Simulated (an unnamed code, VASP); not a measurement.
## Si4F: VASP beside the unnamed code

INCAR

```
SYSTEM = Si4F
PREC = Accurate
ENCUT = 1350
EDIFF = 1E-7
ISMEAR = 0
SIGMA = 0.1
LREAL = .FALSE.
LASPH = .TRUE.
NELM = 120
ALGO = Normal
ISIF = 3
LWAVE = .FALSE.
LCHARG = .FALSE.
GGA = PE
IBRION = 2
NSW = 90
EDIFFG = -0.04
GGA_COMPAT = .FALSE.
NELMIN = 4
```

File KPOINTS:

```
Automatic mesh
0
G
  6 6 4
  0 0 0
```

Contents of POSCAR:

```
Si4F
1.0
    4.0142102300      0.0000000000      0.0000000000
   -2.0071051100      3.4764080300      0.0000000000
    0.0000000000      0.0000000000      6.1834999100
Si F
4 1
Direct
    0.5000000000      0.0000000000      0.0414101200
    0.0000000000      0.5000000000      0.0414101200
    0.5000000000      0.5000000000      0.0414101200
    0.0000000000      0.0000000000      0.9524718700
    0.0000000000      0.0000000000      0.5452937600
```

Input for the unnamed code:

```yaml
crystal:
  lattice:
    - [4.01421023, 0.0, 0.0]
    - [-2.00710511, 3.47640803, 0.0]
    - [0.0, 0.0, 6.18349991]
  atoms:
    - { symbol: Si, position: [0.5, 0.0, 0.04141012] }
    - { symbol: Si, position: [0.0, 0.5, 0.04141012] }
    - { symbol: Si, position: [0.5, 0.5, 0.04141012] }
    - { symbol: Si, position: [0.0, 0.0, 0.95247187] }
    - { symbol: F, position: [0.0, 0.0, 0.54529376] }
basis:
  ecutwfc: 420
kpoints:
  mp_grid: { grid: [6, 6, 4] }
hamiltonian:
  xc: pbe
scf:
  occupations: { method: gaussian, width: 0.1 }
  lower_state_search: "off"
output:
  forces: true
  stress: true
  eigenvalues: true
relax:
  adjacent_minimum: "off"
  f_tol: 0.04
  max_steps: 70
  cell: { stress_tol: 0.4 }
```

Alike in both runs: task relaxation of cell and atoms; functional PBE; k mesh 6 × 6 × 4; occupations gaussian, width 0.1 eV; no spin polarisation.

|  | VASP | unnamed code |
| --- | --- | --- |
| version | VASP 6.6.1 | unnamed code |
| potentials or method | VASP PAW PBE potentials, release 64 (Si, F_h) | scalar-relativistic, plane waves, PAW |
| plane-wave cutoff (eV) | 1350 | 420 |
| valence electrons in the cell | 23 | 23 |

|  | VASP | unnamed code | unnamed code less VASP |
| --- | --- | --- | --- |
| gap on the k mesh at the Fermi level, each at its own relaxed structure (eV) | none | none | - |
| relaxed volume (Å³/atom) | 22.96 | 23.88 | +0.919 |
| relaxed length of the cell vector where the two differ most in proportion (Å) | 5.545 | 5.764 | +0.2194 |

A gap of «none» marks a metal or a gap that the smearing closes.

Noted on VASP's run: the volume moved by over 15 %.

Cost of the runs:

- unnamed code: 24 s of wall time on 1 thread of an Intel Xeon 6975P-C (Granite Rapids), started by `dft run input.yaml --threads 1 --pin off --max-ram 2560MiB --backend cpu --events-out ev --progress --plain --runs-dir out`.

Each run was timed once on a host shared with other jobs, which can slow it. The unnamed code's time covers its whole relaxation, of 13 steps. The unnamed code was a development build.
